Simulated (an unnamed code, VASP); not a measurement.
One calculation of Au, two programs

```
CELL_PARAMETERS angstrom
1.48851 -2.65712 0.00000
1.48851 2.65712 0.00000
0.00000 0.00000 4.30773
ATOMIC_POSITIONS crystal
Au 0.66386 0.33614 0.25000
Au 0.33614 0.66386 0.75000
```

Alike in both runs: task single point; functional PBEsol; k mesh 26 × 26 × 14; occupations gaussian, width 0.15 eV; no spin polarisation.

|  | VASP | unnamed code |
| --- | --- | --- |
| version | VASP 6.6.1 | unnamed code |
| potentials or method | VASP PAW PBE potentials, release 64 (Au) | scalar-relativistic, plane waves, PAW |
| plane-wave cutoff (eV) | 520 | 420 |
| valence electrons in the cell | 22 | 38 |

```tsv
	VASP	unnamed code	unnamed code less VASP
gap on the k mesh at the Fermi level (eV)	none	none	-
pressure (GPa)	3.7	3.9	+0.24
traceless stress, the component that is largest in VASP (GPa)	8.55	8.61	+0.059
rms of the force components (eV/Å)	0.020	0.020	0.0000
```

VASP's potentials were made for PBE, not for PBEsol. Atom by atom the forces differ by 0.000 eV/Å (rms over components). A gap of «none» marks a metal or a gap that the smearing closes. VASP's potentials hold 22 valence electrons a cell and the unnamed code's 38, so a difference there can come from the potentials and not from the codes.

Neither program's run includes spin-orbit coupling.

Cost of the runs:

|  | VASP | unnamed code |
| --- | --- | --- |
| wall time | not given | 24 s |
| run on | 1 core | 1 thread |
| processor | virtual AMD Turin | Intel Xeon 6975P-C (Granite Rapids) |
| launch command | `mpirun -np 1 vasp_std > vasp.out` | `dft run input.yaml --threads 1 --pin off --max-ram 2560MiB --backend cpu --events-out ev --progress --plain --runs-dir out` |

Each time is that of a single run on a host shared with other jobs, which can slow it. A run may also have computed things that aren't shown. The unnamed code was a development build. These times show the scale of the cost.
